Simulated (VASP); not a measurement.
# GaSb (I-4m2) in VASP: further runs, part 2 of 2

VASP 6.6.1.

## Step 3: Single point, PBEsol (strain +0.1125 x Voigt [0, 1, 0, 0, 0, 0])

INCAR

```
PREC = Accurate ; ENCUT = 520
EDIFF = 1E-7 ; ISMEAR = 0
SIGMA = 0.15 ; LREAL = False
LASPH = True ; NELM = 60
ALGO = Fast ; ISIF = 2
LWAVE = False ; LCHARG = True
GGA = PS ; LELF = True
LVHAR = True ; NBANDS = 16
```

KPOINTS

```
Automatic mesh
0
Gamma
  18 18 18
```

POSCAR

```
GaSb
1.0
    0.0000000000      3.3993706835      3.0556140975
    3.0556140975      0.0000000000      3.0556140975
    3.0556140975      3.3993706835      0.0000000000
Ga Sb
1 1
Direct
    0.0000000000      0.0000000000      0.0000000000
    0.7500000000      0.7500000000      0.7500000000
```

Potentials or basis: VASP PAW PBE potentials, release 64 (Ga_d, Sb).

Command:

```sh
> cat potpaw_PBE.64/Ga_d/POTCAR potpaw_PBE.64/Sb/POTCAR > POTCAR
> mpirun -np 1 vasp_std > vasp.out
```

OUTCAR:

```text
PREC = Accurate
   ENCUT = 520
   EDIFF = 1E-7
   ISMEAR = 0
   LREAL = False
   LASPH = True
   NELM = 60
   ISIF = 2
   GGA = PS

 ion  position               nearest neighbor table
   1  0.000  0.000  0.000-   2 2.75   2 2.75   2 2.75   2 2.75
   2  0.750  0.750  0.750-   1 2.75   1 2.75   1 2.75   1 2.75

  LATTYP: Found a body centered tetragonal cell.
 ALAT       =     4.3212908981
 C/A-ratio  =     1.5733125882

  Lattice vectors:

 A1 = (   0.0000000000,  -3.3993706835,   3.0556140975)
[... 643 lines left out ...]

------------------------ aborting loop because EDIFF is reached ----------------------------------------

  FORCE on cell =-STRESS in cart. coord.  units (eV):
  Direction    XX          YY          ZZ          XY          YZ          ZX
  --------------------------------------------------------------------------------------
  -------------------------------------------------------------------------------------
  Total       -1.0173625     -2.9843126     -1.0173625      0.0000000      0.0000000      0.0000000
  in kB      -25.6779746    -75.3233038    -25.6779746      0.0000000      0.0000000      0.0000000
  external PRESSURE =     -42.2264177 kB  Pullay stress =       0.0000000 kB

 VOLUME and BASIS-vectors are now :
 -----------------------------------------------------------------------------
  energy-cutoff  :      520.00
  volume of cell :       63.48
      direct lattice vectors                 reciprocal lattice vectors
     0.000000000  3.399370683  3.055614097    -0.163633229  0.147086048  0.163633229
     3.055614097  0.000000000  3.055614097     0.163633229 -0.147086048  0.163633229
     3.055614097  3.399370683  0.000000000     0.163633229  0.147086048 -0.163633229

 POSITION                                       TOTAL-FORCE (eV/Angst)
 -----------------------------------------------------------------------------------
      0.00000      0.00000      0.00000         0.000000      0.000000      0.000000
      4.58342      5.09906      4.58342        -0.000000     -0.000000     -0.000000
 -----------------------------------------------------------------------------------
    total drift:                               -0.000001     -0.000002     -0.000001

  FREE ENERGIE OF THE ION-ELECTRON SYSTEM (eV)
  ---------------------------------------------------
  free  energy   TOTEN  =        -7.9968179638 eV

  energy  without entropy=       -7.9957039391  energy(sigma->0) =       -7.99626095
```

OSZICAR:

```text
N       E                     dE             d eps       ncg     rms          rms(c)
DAV:   1     0.809453355670E+02    0.80945E+02   -0.84965E+03 15600   0.133E+03
DAV:   2    -0.160168404416E+01   -0.82547E+02   -0.79536E+02 18272   0.294E+02
DAV:   3    -0.795768075980E+01   -0.63560E+01   -0.63395E+01 18384   0.647E+01
DAV:   4    -0.807319787802E+01   -0.11552E+00   -0.11550E+00 19656   0.989E+00
DAV:   5    -0.807586785795E+01   -0.26700E-02   -0.26699E-02 19696   0.131E+00    0.270E+00
RMM:   6    -0.801549828417E+01    0.60370E-01   -0.69896E-02 22650   0.284E+00    0.161E+00
RMM:   7    -0.799640996486E+01    0.19088E-01   -0.34754E-02 22000   0.147E+00    0.320E-01
RMM:   8    -0.799648524385E+01   -0.75279E-04   -0.98961E-03 23004   0.820E-01    0.585E-02
RMM:   9    -0.799676417226E+01   -0.27893E-03   -0.11103E-03 22466   0.312E-01    0.186E-02
RMM:  10    -0.799680724573E+01   -0.43073E-04   -0.34259E-04 24160   0.180E-01    0.173E-02
RMM:  11    -0.799681606552E+01   -0.88198E-05   -0.73845E-05 24731   0.832E-02    0.215E-03
RMM:  12    -0.799681768819E+01   -0.16227E-05   -0.17637E-05 24702   0.384E-02    0.238E-03
RMM:  13    -0.799681794266E+01   -0.25447E-06   -0.34877E-06 25756   0.176E-02    0.940E-04
RMM:  14    -0.799681796377E+01   -0.21104E-07   -0.76327E-07 20566   0.864E-03
   1 F= -.79968180E+01 E0= -.79962610E+01  d E =-.111402E-02
```

stdout:

```text
POSCAR found type information on POSCAR GaSb
 POSCAR found :  2 types and       2 ions
 scaLAPACK will be used
 -----------------------------------------------------------------------------
|                                                                             |
|                                                                             |
|     You enforced a specific xc type in the INCAR file but a different       |
|     I HOPE YOU KNOW WHAT YOU ARE DOING!                                     |
|                                                                             |
 -----------------------------------------------------------------------------

 LDA part: xc-table for (Slater+PW92), standard interpolation
 POSCAR, INCAR and KPOINTS ok, starting setup
 FFT: planning ... GRIDC
 FFT: planning ... GRID_SOFT
 FFT: planning ... GRID
 WAVECAR not read
 entering main loop
WARNING in EDDRMM: call to ZHEGV failed, returncode =   8  4     15
WARNING in EDDRMM: call to ZHEGV failed, returncode =   6  3     16
WARNING in EDDRMM: call to ZHEGV failed, returncode =   8  4     15
```

Run time: 15 min. Hardware: 1 thread of Oxide Virtual Turin-like, shared host; peak memory 0.57 GiB.

What came out:

```
Free energy            : -7.9968 eV
Pressure               : -4.2 GPa
Band gap on the k mesh : zero (bands 9 and 10 overlap by 0.18 eV)
```

Levels at points of the mesh, in eV from the Fermi level:
```tsv
k point	band 7	band 8	band 9	band 10	band 11	band 12
(0.00, 0.00, 0.00)	-0.94	-0.58	0.06	0.06	2.58	2.58
(0.50, 0.00, 0.00)	-6.06	-1.52	-0.75	-0.12	3.47	3.81
(0.50, 0.50, 0.00)	-6.37	-2.59	-2.51	0.55	1.01	7.41
(0.50, 0.00, 0.50)	-6.79	-1.98	-1.98	1.29	1.60	7.72
```

Caveat: the cell differs from its parent crystal (strain +0.1125 x Voigt [0, 1, 0, 0, 0, 0]); the cell stands under tension; semilocal functionals underestimate gaps, and a narrow one can read as zero; the PAW data sets were made with another functional, which shifts forces and pressure a little; spin-orbit coupling is left out, which moves the levels of the heavy elements.

## Step 4: Single point, PBEsol (strain +0.1500 x Voigt [0, 1, 0, 0, 0, 0])

INCAR

```
PREC = Accurate
ENCUT = 520
EDIFF = 1E-6
ISMEAR = 0
SIGMA = 0.15
LREAL = F
LASPH = T
NELM = 60
ALGO = Fast
ISIF = 2
LWAVE = F
LCHARG = F
GGA = PS
NBANDS = 16
```

KPOINTS

```
regular mesh
0
Gamma
  18 18 18
```

POSCAR

```
GaSb
1.0
    0.0000000000      3.5139562121      3.0556140975
    3.0556140975      0.0000000000      3.0556140975
    3.0556140975      3.5139562121      0.0000000000
Ga Sb
1 1
Direct
    0.0000000000      0.0000000000      0.0000000000
    0.7500000000      0.7500000000      0.7500000000
```

Command:

```sh
> cat potpaw_PBE.64/Ga_d/POTCAR potpaw_PBE.64/Sb/POTCAR > POTCAR
> mpirun -np 1 vasp_std > vasp.out
```

It took 13 min on 1 thread of Oxide Virtual Turin-like, shared host; peak memory 0.59 GiB.

Results (log left out):

* Free energy: -7.8846 eV
* Pressure: -5.0 GPa
* Band gap on the k mesh: zero (bands 9 and 10 overlap by 0.37 eV)

Stress tensor (GPa, compression positive):
```
-2.92  0.00  0.00
 0.00 -9.26  0.00
 0.00  0.00 -2.92
```

Levels at points of the mesh, in eV from the Fermi level:
| k point | band 7 | band 8 | band 9 | band 10 | band 11 | band 12 |
| --- | --- | --- | --- | --- | --- | --- |
| (0.00, 0.00, 0.00) | -1.22 | -0.72 | 0.12 | 0.12 | 2.59 | 2.59 |
| (0.50, 0.00, 0.00) | -5.92 | -1.58 | -0.58 | -0.24 | 3.48 | 3.86 |
| (0.50, 0.50, 0.00) | -6.19 | -2.53 | -2.43 | 0.49 | 1.02 | 6.99 |
| (0.50, 0.00, 0.50) | -6.72 | -1.76 | -1.76 | 1.45 | 1.77 | 7.43 |

Caveat: the cell differs from its parent crystal (strain +0.1500 x Voigt [0, 1, 0, 0, 0, 0]); the stress differs along the axes, from -9 to -3 GPa; semilocal functionals underestimate gaps, and a narrow one can read as zero; the PAW data sets were made with another functional, which shifts forces and pressure a little; spin-orbit coupling is left out, which moves the levels of the heavy elements.

## Step 5: Summary

```tsv
cell	further INCAR settings	gap on the mesh (eV)	pressure (GPa)
a = 4.486, b = 4.321 Å, angles 61.2, 57.6, 61.2°, 2 atoms	ALGO = Fast; EDIFF = 1e-06; NBANDS = 16	none	-3.1
a = 4.571, b = 4.321 Å, angles 61.8, 56.4, 61.8°, 2 atoms	ALGO = Fast; EDIFF = 1e-07; NBANDS = 16	none	-4.2
a = 4.657, b = 4.321 Å, angles 62.4, 55.3, 62.4°, 2 atoms	ALGO = Fast; EDIFF = 1e-06; NBANDS = 16	none	-5.0
```

Alike in all rows: task single point; level PBEsol; potentials or basis VASP PAW PBE potentials, release 64 (Ga_d, Sb); no spin polarisation; k mesh 18 × 18 × 18; cutoff (eV) 520; smearing gaussian 0.15 eV.

Caveats: semilocal functionals underestimate gaps, and a narrow one can read as zero; the PAW data sets were made with another functional, which shifts forces and pressure a little; spin-orbit coupling is left out, which moves the levels of the heavy elements; the cell stands under tension (at least some runs); the stress differs along the axes, from -9 to -3 GPa (at least some runs).

Total energies depend on the potentials used, so only differences within one code and one set of settings carry meaning.
